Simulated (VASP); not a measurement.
Wanted: the native input for a VASP 6.6.1 run.

```yaml
Task: single point
Functional: PBE
Dispersion: D3(BJ)
Potentials_or_basis: VASP PAW PBE potentials, release 64 (Se, W_sv)
Cutoff: 520 eV
k_mesh: 9 × 9 × 1
Occupations: gaussian, width 0.05 eV
Spin: no spin polarisation
Dipole_correction: yes
Further_INCAR_settings: ALGO = Normal; EDIFF = 1e-06; NBANDS = 35
```

The structure of WSe2 lies in POSCAR:

```
WSe2
1.0
    3.2854929709      0.0000000000      0.0000000000
   -1.6427464855      2.8453203767      0.0000000000
    0.0000000000      0.0000000000     24.2386466774
Se W
4 2
Direct
    0.3333333333      0.6666666667      0.1856539294
    0.3333333333      0.6666666667      0.3246601777
    1.0000000000      0.0000000000      0.4405907426
    1.0000000000      0.0000000000      0.5795969909
    0.6666666667      0.3333333333      0.2551570536
    0.6666666667      0.3333333333      0.5100938667
```

This cell differs from its parent crystal: layers slid over each other.

These files were run (other wordings do the same):

INCAR

```
SYSTEM = WSe2
PREC     = Accurate       ! precision mode
ENCUT    = 520            ! plane-wave cutoff, eV
EDIFF    = 1E-6           ! SCF threshold, eV
ISMEAR   = 0              ! smearing method
SIGMA    = 0.05           ! smearing width, eV
LREAL    = .False.        ! projectors in reciprocal space
LASPH    = .True.         ! aspherical terms in the spheres
NELM     = 100            ! most SCF steps
ALGO     = Normal         ! electronic algorithm
ISIF     = 2              ! what is computed and relaxed
LWAVE    = .False.        ! write WAVECAR
LCHARG   = .True.         ! write CHGCAR
LDIPOL   = .True.       
IDIPOL   = 3            
DIPOL    = 0.5 0.5 0.383
GGA      = PE             ! functional
IVDW     = 12             ! dispersion correction
LELF     = .True.         ! ELF
LVHAR    = .True.       
LVACPOTAV= .True.       
NBANDS   = 35             ! bands
```

KPOINTS

```
Automatic mesh
0
Gamma
  9 9 1
  0 0 0
```

Potentials or basis: VASP PAW PBE potentials, release 64 (Se, W_sv).

Launch:

```console
$ cat potpaw_PBE.64/Se/POTCAR potpaw_PBE.64/W_sv/POTCAR > POTCAR
$ mpirun -np 1 vasp_std > vasp.out
```

It gave:

```yaml
Largest_force: 0.233 eV/Å
Band_gap_on_the_k_mesh: 1.20 eV (least direct gap 1.65 eV)
Dispersion_energy_per_atom: -0.412 eV
```

Caveat: the cell differs from its parent crystal (layers slid over each other); spin-orbit coupling is left out, which moves the levels of the heavy elements.

It took 100 s on 1 thread of Intel(R) Xeon(R) 6975P-C (Granite Rapids) (shared host), peak memory 0.35 GiB.
